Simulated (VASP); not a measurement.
# BP in VASP: further runs, part 2 of 2

VASP 6.6.1. The steps go on from the part before.

## Step 3: Single point, PBE (xy shear strain of +1 %)

The input, INCAR:

```
PREC = Accurate
ENCUT = 500
EDIFF = 1E-6
ISMEAR = -1
SIGMA = 0.05
LREAL = F
LASPH = T
NELM = 120
ALGO = Normal
ISIF = 2
LWAVE = F
LCHARG = F
GGA = PE
NBANDS = 11
GGA_COMPAT = F
```

The input, KPOINTS:

```
Automatic mesh
0
Gamma
  15 15 15
```

The input, POSCAR:

```
BP
1.0
    0.0113450000      2.2690000000      2.2690000000
    2.2690000000      0.0113450000      2.2690000000
    2.2803450000      2.2803450000      0.0000000000
B P
1 1
Direct
    0.0000000000      0.0000000000      0.0000000000
    0.7500000000      0.7500000000      0.7500000000
```

Potentials or basis: VASP PAW PBE potentials, release 64 (B, P).

Run with:

```console
cat potpaw_PBE.64/B/POTCAR potpaw_PBE.64/P/POTCAR > POTCAR
mpirun -np 1 vasp_std > vasp.out
```

OUTCAR:

```text
PREC = Accurate
   ENCUT = 500
   EDIFF = 1E-6
   ISMEAR = -1
   LREAL = F
   LASPH = T
   NELM = 120
   ISIF = 2
   GGA = PE

 ion  position               nearest neighbor table
   1  0.000  0.000  0.000-   2 1.96   2 1.96   2 1.97   2 1.97
   2  0.750  0.750  0.750-   1 1.96   1 1.96   1 1.97   1 1.97

  LATTYP: Found a body centered orthorhombic cell.
 ALAT       =     3.1928063202
 B/A-ratio  =     1.0100502513
 C/A-ratio  =     1.4213201632

  Lattice vectors:

 A1 = (   2.2690000000,   0.0113450000,  -2.2690000000)
 A2 = (  -2.2690000000,  -0.0113450000,  -2.2690000000)
 A3 = (   0.0113450000,   2.2690000000,   2.2690000000)

Analysis of symmetry for initial positions (statically):
=====================================================================
 Subroutine PRICEL returns:
 Original cell was already a primitive cell.

 Routine SETGRP: Setting up the symmetry group for a
 body centered orthorhombic supercell.

 Subroutine GETGRP returns: Found  4 space group operations
 (whereof  4 operations were pure point group operations)
 out of a pool of  8 trial point group operations.

The static configuration has the point symmetry C_2v.

Analysis of symmetry for dynamics (positions and initial velocities):
=====================================================================
 Subroutine PRICEL returns:
 Original cell was already a primitive cell.

 Routine SETGRP: Setting up the symmetry group for a
 body centered orthorhombic supercell.

 Subroutine GETGRP returns: Found  4 space group operations
 (whereof  4 operations were pure point group operations)
 out of a pool of  8 trial point group operations.

The dynamic configuration has the point symmetry C_2v.

 Subroutine INISYM returns: Found  4 space group operations
[... 119 lines left out ...]
  Fermi-wavevector in a.u.,A,eV,Ry     =   1.145330  2.164360 17.847860  1.311781
  Thomas-Fermi vector in A             =   2.282019
   LORBIT       =      0    0 simple, 1 ext, 2 COOP (PROOUT), +10 PAW based schemes
   GGA     = PE    functional components
   LHFCALC =     F    Hartree Fock is set to
   AEXX    =    0.0000 exact exchange contribution
   IVDW    =     0    specifies the selected vdW correction
   LEPSILON=     F    determine dielectric tensor
   LRPA    =     F    only Hartree local field effects (RPA)
 non-spin polarized calculation
  energy-cutoff  :      500.00
  volume of cell :       23.36
 maximum number of plane-waves:       609
   NGX = 11   NGY = 11   NGZ = 11

 number of electron       8.0000000 magnetization

 Free energy of the ion-electron system (eV)
  ---------------------------------------------------
  ext. energy  EPLUGINS =         0.00000000
  ---------------------------------------------------
  free energy    TOTEN  =       -12.92896096 eV

  energy without entropy =      -12.92896094  energy(sigma->0) =      -12.92896095

 E-fermi :   8.0378     XC(G=0): -10.9074

 val. band max:        7.4464589448   @ k =   0.0000   0.0000   0.0000
 cond. band min:       8.6660149408   @ k =   0.4000   0.4000   0.0000
 fundamental gap:      1.2195559960
 Fermi energy:         8.0378445123

 k-point     1 :       0.0000    0.0000    0.0000
  band No.  band energies     occupation
      1      -8.0279      2.00000
      2       7.4201      1.99999
      3       7.4317      1.99999
      4       7.4465      1.99999
      5      10.7319      0.00000
      6      10.8288      0.00000
      7      10.9364      0.00000
      8      14.8130      0.00000
      9      18.9477      0.00000
     10      19.5619      0.00000
     11      19.5634      0.00000
[... 309 lines left out ...]
 k-point    24 :       0.2000    0.1333    0.0000
  band No.  band energies     occupation
      1      -7.3104      2.00000
      2       4.8565      2.00000
      3       5.6712      2.00000
      4       6.0559      2.00000
      5      10.1529      0.00000
      6      13.1318      0.00000
      7      13.1903      0.00000
      8      14.5415      0.00000
      9      18.1693      0.00000
     10      20.0383      0.00000
     11      21.0055      0.00000

 [... further k-points ...]

------------------------ aborting loop because EDIFF is reached ----------------------------------------

  FORCE on cell =-STRESS in cart. coord.  units (eV):
  Direction    XX          YY          ZZ          XY          YZ          ZX
  --------------------------------------------------------------------------------------
  -------------------------------------------------------------------------------------
  Total        0.1357913      0.1357913      0.1331567     -0.3013758      0.0000000      0.0000000
  in kB        9.3123665      9.3123665      9.1316841    -20.6679016      0.0000000      0.0000000
  external PRESSURE =       9.2521390 kB  Pullay stress =       0.0000000 kB

 VOLUME and BASIS-vectors are now :
 -----------------------------------------------------------------------------
  energy-cutoff  :      500.00
  volume of cell :       23.36
      direct lattice vectors                 reciprocal lattice vectors
     0.011345000  2.269000000  2.269000000    -0.221468736  0.221468736  0.220361393
     2.269000000  0.011345000  2.269000000     0.221468736 -0.221468736  0.220361393
     2.280345000  2.280345000  0.000000000     0.219265067  0.219265067 -0.220361393

 POSITION                                       TOTAL-FORCE (eV/Angst)
 -----------------------------------------------------------------------------------
      0.00000      0.00000      0.00000         0.000000      0.000000     -0.073038
      3.42052      3.42052      3.40350         0.000000      0.000000      0.073038
 -----------------------------------------------------------------------------------
    total drift:                               -0.000000     -0.000000      0.000001

  FREE ENERGIE OF THE ION-ELECTRON SYSTEM (eV)
  ---------------------------------------------------
  free  energy   TOTEN  =       -12.9289609630 eV

  energy  without entropy=      -12.9289609379  energy(sigma->0) =      -12.92896095
```

OSZICAR:

```text
N       E                     dE             d eps       ncg     rms          rms(c)
DAV:   1     0.815526292647E+01    0.81553E+01   -0.38979E+03 11312   0.637E+02
DAV:   2    -0.130629228436E+02   -0.21218E+02   -0.20263E+02 14958   0.106E+02
DAV:   3    -0.136344862636E+02   -0.57156E+00   -0.57006E+00 14343   0.153E+01
DAV:   4    -0.136367056250E+02   -0.22194E-02   -0.22191E-02 12862   0.112E+00
DAV:   5    -0.136367175137E+02   -0.11889E-04   -0.11889E-04 13988   0.810E-02    0.721E+00
DAV:   6    -0.130270705284E+02    0.60965E+00   -0.13907E+00 12860   0.510E+00    0.389E+00
DAV:   7    -0.129362392220E+02    0.90831E-01   -0.23333E-01 14128   0.240E+00    0.133E+00
DAV:   8    -0.129284308548E+02    0.78084E-02   -0.26617E-02 13360   0.930E-01    0.194E-01
DAV:   9    -0.129287541359E+02   -0.32328E-03   -0.71145E-04 13195   0.180E-01    0.123E-01
DAV:  10    -0.129289495474E+02   -0.19541E-03   -0.24850E-04 12761   0.989E-02    0.282E-02
DAV:  11    -0.129289600617E+02   -0.10514E-04   -0.11219E-05 14334   0.222E-02    0.331E-02
DAV:  12    -0.129289610760E+02   -0.10143E-05   -0.44256E-06 12704   0.104E-02    0.131E-02
DAV:  13    -0.129289609630E+02    0.11304E-06   -0.11897E-07  6487   0.227E-03
   1 F= -.12928961E+02 E0= -.12928961E+02  d E =-.250452E-07
```

Wall time 1.9 min (1 thread of Intel Xeon 8259CL, shared host); peak memory 0.23 GiB.

What came out:

| Item | Value |
| --- | --- |
| Free energy | -12.9290 eV |
| Pressure | 0.9 GPa |
| Largest force | 0.073 eV/Å |
| Band gap on the k mesh | 1.22 eV (least direct gap 3.29 eV) |

Forces on the atoms (eV/Å):
```
B    0.000  0.000 -0.073
P    0.000  0.000  0.073
```

Caveat: the cell differs from its parent crystal (xy shear strain of +1 %). A k mesh can miss the band edges.
